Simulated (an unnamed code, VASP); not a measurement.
# LiCl: VASP beside the unnamed code

```
Li Cl
1.0
     0.00000    2.55603    2.55603
     2.55603    0.00000    2.55603
     2.55603    2.55603    0.00000
Li Cl
1 1
Direct
  0.00000 0.00000 0.00000
  0.50000 0.50000 0.50000
```

Alike in both runs: task single point; functional PBE0; k mesh 6 × 6 × 6; no spin polarisation.

```csv
,VASP,unnamed code
version,VASP 6.6.1,unnamed code
potentials or method,"VASP PAW PBE potentials, release 64 (Li_sv, Cl)","plane waves, PAW"
plane-wave cutoff (eV),520,420
occupations,"gaussian, width 0.01 eV",fixed
valence electrons in the cell,10,10
```

```tsv
	VASP	unnamed code	unnamed code less VASP
gap on the k mesh at the Fermi level (eV)	8.52	8.51	-0.015
```

The unnamed code's warnings: stress exchange threshold loose, stress scf threshold loose.

Noted on VASP's run: the cutoff is under 1.25 times that of the potentials, so the pressure is a little rough.

Run times:

|  | VASP | unnamed code |
| --- | --- | --- |
| wall time | not given | 15 s |
| run on | 1 core | 2 threads |
| processor | virtual AMD Turin | Intel Xeon 6975P-C (Granite Rapids) |
| launch command | `mpirun -np 1 vasp_std > vasp.out` | `dft run input.yaml --threads 2 --pin off --max-ram 2211MiB --backend cpu --events-out ev --progress --plain --runs-dir out` |

Each run was timed once on a host shared with other jobs, which can slow it. A run may also have computed things that aren't shown. The unnamed code was a development build. These times show the scale of the cost.
